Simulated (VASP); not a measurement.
AcP: single point with PBE

The system is AcP.

```
Ac P
1.0
     3.84159    0.00000    0.00000
     0.00000    3.84159    0.00000
     0.00000    0.00000    3.84159
Ac P
1 1
Direct
  0.00000 0.00000 0.00000
  0.50000 0.50000 0.50000
```

```json
{
 "Program": "VASP 6.6.1",
 "Task": "single point",
 "Functional": "PBE",
 "Potentials or basis": "VASP PAW PBE potentials, release 64 (Ac, P)",
 "Cutoff": "520 eV",
 "k mesh": "10 × 10 × 10",
 "Occupations": "gaussian, width 0.05 eV",
 "Spin": "no spin polarisation"
}
```

```
Pressure               : -3.4 GPa
Band gap on the k mesh : zero (bands 8 and 9 overlap by 0.33 eV)
```

Levels at points of the mesh, in eV from the Fermi level:
| k point | band 4 | band 5 | band 6 | band 7 | band 8 | band 9 | band 10 | band 11 | band 12 | band 13 |
| --- | --- | --- | --- | --- | --- | --- | --- | --- | --- | --- |
| (0.00, 0.00, 0.00) | -14.65 | -9.85 | -0.50 | -0.50 | 0.11 | 0.11 | 0.11 | 2.70 | 4.86 | 4.87 |
| (0.50, 0.00, 0.00) | -14.53 | -8.30 | -4.08 | -0.82 | -0.82 | 0.53 | 2.81 | 4.35 | 4.64 | 4.64 |
| (0.50, 0.50, 0.00) | -14.43 | -8.91 | -1.57 | -1.57 | -0.11 | 0.21 | 2.57 | 2.65 | 2.65 | 4.58 |
| (0.50, 0.50, 0.50) | -15.33 | -8.15 | -3.50 | -3.50 | -3.50 | 4.72 | 4.72 | 4.72 | 5.94 | 5.98 |

Wall time 64 s on 1 thread of Intel(R) Xeon(R) Platinum 8259CL CPU @ 2.50GHz (Skylake/Cascade Lake), on a shared host, peak memory 0.21 GiB.

Caveat: the cell stands under tension; spin-orbit coupling is left out, which moves the levels of the heavy elements.
